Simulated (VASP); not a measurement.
# Fe (Fd-3m) in VASP: a series of runs, part 2 of 2

VASP 6.6.1. Earlier steps stand in the parts before.

## (4) Single point, r2SCAN (volume scaled by 0.96)

File POSCAR:

```
Fe
1.0
    0.0000000000      2.3734481107      2.3734481107
    2.3734481107      0.0000000000      2.3734481107
    2.3734481107      2.3734481107      0.0000000000
Fe
2
Direct
    0.1250000000      0.1250000000      0.1250000000
    0.8750000000      0.8750000000      0.8750000000
```

File INCAR.step1:

```
SYSTEM = Fe
PREC = Accurate
ENCUT = 520
ISMEAR = -1
SIGMA = 0.1
LREAL = .FALSE.
LASPH = .TRUE.
NELM = 60
NBANDS = 15
GGA = PE
ALGO = Normal
EDIFF = 1E-4
LWAVE = .TRUE.
LCHARG = .FALSE.
```

File INCAR.step2:

```
SYSTEM = Fe
PREC = Accurate
ENCUT = 520
EDIFF = 1E-6
ISMEAR = -1
SIGMA = 0.1
LREAL = .FALSE.
LASPH = .TRUE.
NELM = 60
ALGO = Normal
ISIF = 2
LWAVE = .FALSE.
LCHARG = .TRUE.
METAGGA = R2SCAN
LMIXTAU = .TRUE.
LELF = .TRUE.
LVHAR = .TRUE.
NBANDS = 15
ISTART = 1
```

File KPOINTS:

```
Automatic mesh
0
G
  13 13 13
  0 0 0
```

Potentials or basis: VASP PAW PBE potentials, release 64 (Fe).

The run is started by

```bash
> cat potpaw_PBE.64/Fe/POTCAR > POTCAR
> cp INCAR.step1 INCAR
> mpirun -np 1 vasp_std > vasp.out
> cp INCAR.step2 INCAR
> mpirun -np 1 vasp_std > vasp.out
```

OUTCAR:

```text
SYSTEM = Fe
   PREC = Accurate
   ENCUT = 520
   EDIFF = 1E-6
   ISMEAR = -1
   LREAL = .FALSE.
   LASPH = .TRUE.
   NELM = 60
   ISIF = 2
   METAGGA = R2SCAN
   ISTART = 1

 ion  position               nearest neighbor table
   1  0.125  0.125  0.125-   2 2.06   2 2.06   2 2.06   2 2.06
   2  0.875  0.875  0.875-   1 2.06   1 2.06   1 2.06   1 2.06

  LATTYP: Found a face centered cubic cell.
 ALAT       =     4.7468962214

  Lattice vectors:

 A1 = (   0.0000000000,   2.3734481107,   2.3734481107)
 A2 = (   2.3734481107,   0.0000000000,   2.3734481107)
 A3 = (   2.3734481107,   2.3734481107,   0.0000000000)

Analysis of symmetry for initial positions (statically):
=====================================================================
 Subroutine PRICEL returns:
 Original cell was already a primitive cell.

 Routine SETGRP: Setting up the symmetry group for a
 face centered cubic supercell.

 Subroutine GETGRP returns: Found 48 space group operations
 (whereof 12 operations were pure point group operations)
 out of a pool of 48 trial point group operations.

The static configuration has the point symmetry D_3d.
 The point group associated with its full space group is O_h .

Analysis of symmetry for dynamics (positions and initial velocities):
=====================================================================
 Subroutine PRICEL returns:
 Original cell was already a primitive cell.

 Routine SETGRP: Setting up the symmetry group for a
 face centered cubic supercell.

 Subroutine GETGRP returns: Found 48 space group operations
 (whereof 12 operations were pure point group operations)
 out of a pool of 48 trial point group operations.

The dynamic configuration has the point symmetry D_3d.
 The point group associated with its full space group is O_h .

 Subroutine INISYM returns: Found 48 space group operations
 (whereof 12 operations are pure point group operations),
 and found     1 'primitive' translations

[... 118 lines left out ...]
   LORBIT       =      0    0 simple, 1 ext, 2 COOP (PROOUT), +10 PAW based schemes
   METAGGA = R2SCAN    functional components
   LHFCALC =     F    Hartree Fock is set to
   AEXX    =    0.0000 exact exchange contribution
   IVDW    =     0    specifies the selected vdW correction
   LEPSILON=     F    determine dielectric tensor
   LRPA    =     F    only Hartree local field effects (RPA)
 non-spin polarized calculation
  energy-cutoff  :      520.00
  volume of cell :       26.74
 maximum number of plane-waves:       736
 NGX is ok and might be reduce to    28
   NGX = 13   NGY = 13   NGZ = 13

 number of electron      15.9999992 magnetization

 Free energy of the ion-electron system (eV)
  ---------------------------------------------------
  ext. energy  EPLUGINS =         0.00000000
  ---------------------------------------------------
  free energy    TOTEN  =       -25.06789671 eV

  energy without entropy =      -24.99487455  energy(sigma->0) =      -25.03138563

 E-fermi :   4.2179     XC(G=0): -12.7664

 val. band max:        4.2034840674   @ k =   0.3846   0.0000   0.0000
 cond. band min:       4.2388431892   @ k =   0.4615   0.3077   0.0769
 fundamental gap:      0.0353591218
 Fermi energy:         4.2179147685

 k-point     1 :       0.0000    0.0000    0.0000
  band No.  band energies     occupation
      1      -3.1196      2.00000
      2       1.0236      2.00000
      3       1.0236      2.00000
      4       1.3587      2.00000
      5       1.3587      2.00000
      6       1.3587      2.00000
      7       3.7890      1.97293
      8       3.7890      1.97293
      9       3.7890      1.97293
     10       5.6472      0.00000
     11       5.6472      0.00000
     12      19.8622      0.00000
     13      19.8622      0.00000
     14      19.8622      0.00000
[... 401 lines left out ...]
      2       0.4426      2.00000
      3       1.3030      2.00000
      4       1.4736      2.00000
      5       1.6065      2.00000
      6       2.1110      2.00000
      7       2.7825      2.00000
      8       4.3270      0.50273
      9       4.3553      0.40385
     10       5.2695      0.00005
     11       5.6914      0.00000
     12       7.9731      0.00000
     13      14.0068      0.00000
     14      14.0639      0.00000
     15      17.3034      0.00000

 [... further k-points ...]
[... 5 lines left out ...]
  --------------------------------------------------------------------------------------
  -------------------------------------------------------------------------------------
  Total        1.0693253      1.0693253      1.0693253     -0.0000000     -0.0000000      0.0000000
  in kB       64.0694796     64.0694796     64.0694796     -0.0000000     -0.0000000      0.0000000
  external PRESSURE =      64.0694796 kB  Pullay stress =       0.0000000 kB

 VOLUME and BASIS-vectors are now :
 -----------------------------------------------------------------------------
  energy-cutoff  :      520.00
  volume of cell :       26.74
      direct lattice vectors                 reciprocal lattice vectors
     0.000000000  2.373448111  2.373448111    -0.210663969  0.210663969  0.210663969
     2.373448111  0.000000000  2.373448111     0.210663969 -0.210663969  0.210663969
     2.373448111  2.373448111  0.000000000     0.210663969  0.210663969 -0.210663969

 POSITION                                       TOTAL-FORCE (eV/Angst)
 -----------------------------------------------------------------------------------
      0.59336      0.59336      0.59336        -0.000000      0.000000     -0.000000
      4.15353      4.15353      4.15353         0.000000     -0.000000      0.000000
 -----------------------------------------------------------------------------------
    total drift:                                0.000000     -0.000000     -0.000000

  FREE ENERGIE OF THE ION-ELECTRON SYSTEM (eV)
  ---------------------------------------------------
  free  energy   TOTEN  =       -25.0678967144 eV

  energy  without entropy=      -24.9948745514  energy(sigma->0) =      -25.03138563
```

OUTCAR.step1:

```text
SYSTEM = Fe
   PREC = Accurate
   ENCUT = 520
   ISMEAR = -1
   LREAL = .FALSE.
   LASPH = .TRUE.
[... 655 lines left out ...]
      0.59336      0.59336      0.59336         0.000000      0.000000      0.000000
      4.15353      4.15353      4.15353        -0.000000      0.000000     -0.000000
 -----------------------------------------------------------------------------------
    total drift:                                0.000000     -0.000000     -0.000000

  FREE ENERGIE OF THE ION-ELECTRON SYSTEM (eV)
  ---------------------------------------------------
  free  energy   TOTEN  =       -13.9637849420 eV

  energy  without entropy=      -13.8877260949  energy(sigma->0) =      -13.92575552
```

OSZICAR.step1:

```text
N       E                     dE             d eps       ncg     rms          rms(c)
DAV:   1     0.841340834204E+02    0.84134E+02   -0.71958E+03  2528   0.133E+03
DAV:   2    -0.131611965790E+02   -0.97295E+02   -0.84638E+02  2520   0.237E+02
DAV:   3    -0.154088714459E+02   -0.22477E+01   -0.21567E+01  2975   0.538E+01
DAV:   4    -0.154251770849E+02   -0.16306E-01   -0.16304E-01  2849   0.397E+00
DAV:   5    -0.154254411287E+02   -0.26404E-03   -0.26404E-03  2954   0.494E-01    0.121E+01
DAV:   6    -0.141949726428E+02    0.12305E+01   -0.76815E+00  2947   0.543E+01    0.250E+00
DAV:   7    -0.139866142627E+02    0.20836E+00   -0.80483E-01  3101   0.174E+01    0.151E+00
DAV:   8    -0.139648380945E+02    0.21776E-01   -0.11203E-02  3445   0.168E+00    0.359E-01
DAV:   9    -0.139638051314E+02    0.10330E-02   -0.10584E-03  3009   0.317E-01    0.489E-02
DAV:  10    -0.139637849420E+02    0.20189E-04   -0.26033E-05  1435   0.939E-02
   1 F= -.13963785E+02 E0= -.13925756E+02  d E =-.760588E-01
```

Run time: 1.8 min. Hardware: 1 thread of Intel Xeon 6975P-C (Granite Rapids), shared host; peak memory 0.17 GiB.

What came out:

* Free energy: -25.0679 eV
* Pressure: 6.4 GPa
* Band gap on the k mesh: zero (band 8 reaches 4.65 eV, above the bottom of band 9 at 3.76 eV)

Levels at points of the mesh, in eV from the Fermi level:
| k point | band 4 | band 5 | band 6 | band 7 | band 8 | band 9 | band 10 | band 11 | band 12 | band 13 |
| --- | --- | --- | --- | --- | --- | --- | --- | --- | --- | --- |
| (0.00, 0.00, 0.00) | -2.86 | -2.86 | -2.86 | -0.43 | -0.43 | -0.43 | 1.43 | 1.43 | 15.64 | 15.64 |

Caveat: the cell differs from its parent crystal (volume scaled by 0.96); the PAW data sets were made with another functional, which shifts forces and pressure a little; the run has no spin polarisation. Spin polarisation is off, so any magnetic state and its effect on volume and gap are missing.

## (5) Single point, r2SCAN

This run uses another cell than the first one, of 13.93 Å³/atom, 1.136 times its volume.

File POSCAR:

```
Fe
1.0
    0.0000000000      2.4059651392      2.4059651392
    2.4059651392      0.0000000000      2.4059651392
    2.4059651392      2.4059651392      0.0000000000
Fe
2
Direct
    0.1250000000      0.1250000000      0.1250000000
    0.8750000000      0.8750000000      0.8750000000
```

File INCAR.step1:

```
SYSTEM = Fe
  ALGO = Normal
  EDIFF = 1E-4
  ENCUT = 520
  GGA = PE
  ISMEAR = -1
  LASPH = .True.
  LCHARG = .False.
  LREAL = .False.
  LWAVE = .True.
  NBANDS = 15
  NELM = 80
  PREC = Accurate
  SIGMA = 0.1
```

File INCAR.step2:

```
SYSTEM = Fe
  ALGO = Normal
  EDIFF = 1E-6
  ENCUT = 520
  ISIF = 2
  ISMEAR = -1
  ISTART = 1
  LASPH = .True.
  LCHARG = .True.
  LELF = .True.
  LMIXTAU = .True.
  LREAL = .False.
  LVHAR = .True.
  LWAVE = .False.
  METAGGA = R2SCAN
  NBANDS = 15
  NELM = 80
  PREC = Accurate
  SIGMA = 0.1
```

File KPOINTS:

```
k-points
0
Gamma
  13 13 13
  0 0 0
```

The run is started by

```bash
> cat potpaw_PBE.64/Fe/POTCAR > POTCAR
> cp INCAR.step1 INCAR
> mpirun -np 1 vasp_std > vasp.out
> cp INCAR.step2 INCAR
> mpirun -np 1 vasp_std > vasp.out
```

Wall time 1.7 min (1 thread of Intel Xeon 6975P-C (Granite Rapids), shared host); peak memory 0.17 GiB.

The run converged. Its results:

```
Free energy            : -25.0857 eV
Pressure               : -1.0 GPa
Band gap on the k mesh : zero (band 8 reaches 4.26 eV, above the bottom of band 9 at 3.42 eV)
```

Levels at points of the mesh, in eV from the Fermi level:
| k point | band 6 | band 7 | band 8 | band 9 | band 10 | band 11 |
| --- | --- | --- | --- | --- | --- | --- |
| (0.00, 0.00, 0.00) | -2.73 | -0.40 | -0.40 | -0.40 | 1.34 | 1.34 |

Caveat: the PAW data sets were made with another functional, which shifts forces and pressure a little; the run has no spin polarisation.

## (6) Single point, r2SCAN (volume scaled by 1.04)

File POSCAR:

```
Fe
1.0
    0.0000000000      2.4376262060      2.4376262060
    2.4376262060      0.0000000000      2.4376262060
    2.4376262060      2.4376262060      0.0000000000
Fe
2
Direct
    0.1250000000      0.1250000000      0.1250000000
    0.8750000000      0.8750000000      0.8750000000
```

File INCAR.step1:

```
PREC = Accurate
ENCUT = 520
ISMEAR = -1
SIGMA = 0.1
LREAL = F
LASPH = T
NELM = 60
NBANDS = 15
GGA = PE
ALGO = Normal
EDIFF = 1E-4
LWAVE = T
LCHARG = F
```

File INCAR.step2:

```
PREC = Accurate
ENCUT = 520
EDIFF = 1E-6
ISMEAR = -1
SIGMA = 0.1
LREAL = F
LASPH = T
NELM = 60
ALGO = Normal
ISIF = 2
LWAVE = F
LCHARG = F
METAGGA = R2SCAN
LMIXTAU = T
NBANDS = 15
ISTART = 1
```

File KPOINTS:

```
regular mesh
0
Gamma
  13 13 13
```

Potentials or basis: VASP PAW PBE potentials, release 64 (Fe).

The run is started by

```bash
> cat potpaw_PBE.64/Fe/POTCAR > POTCAR
> cp INCAR.step1 INCAR
> mpirun -np 1 vasp_std > vasp.out
> cp INCAR.step2 INCAR
> mpirun -np 1 vasp_std > vasp.out
```

It took 1.7 min on 1 thread of Intel Xeon 6975P-C (Granite Rapids), shared host; peak memory 0.17 GiB.

Results (log left out):

- Free energy: -25.0573 eV
- Pressure: -6.9 GPa
- Band gap on the k mesh: zero (band 8 reaches 3.91 eV, above the bottom of band 9 at 3.10 eV)

Levels at points of the mesh, in eV from the Fermi level:
```
           k point  band 6  band 7  band 8  band 9  band 10  band 11
(0.00, 0.00, 0.00)   -2.62   -0.38   -0.38   -0.38     1.26     1.26
```

Caveat: the cell differs from its parent crystal (volume scaled by 1.04); the PAW data sets were made with another functional, which shifts forces and pressure a little; the run has no spin polarisation. Spin polarisation is off, so any magnetic state and its effect on volume and gap are missing.

## (7) Summary

```csv
cell,gap on the mesh (eV),pressure (GPa)
"a = 3.261 Å, angles 60.0°, 2 atoms",none,26.8
"a = 3.309 Å, angles 60.0°, 2 atoms",none,15.5
"a = 3.357 Å, angles 60.0°, 2 atoms",none,6.4
"a = 3.403 Å, angles 60.0°, 2 atoms",none,-1.0
"a = 3.447 Å, angles 60.0°, 2 atoms",none,-6.9
```

Alike in all rows: task single point; level r2SCAN; potentials or basis VASP PAW PBE potentials, release 64 (Fe); no spin polarisation; k mesh 13 × 13 × 13; cutoff (eV) 520; smearing fermi-dirac 0.1 eV.

Caveats: the PAW data sets were made with another functional, which shifts forces and pressure a little; the run has no spin polarisation.

Total energies depend on the potentials used, so only differences within one code and one set of settings carry meaning.
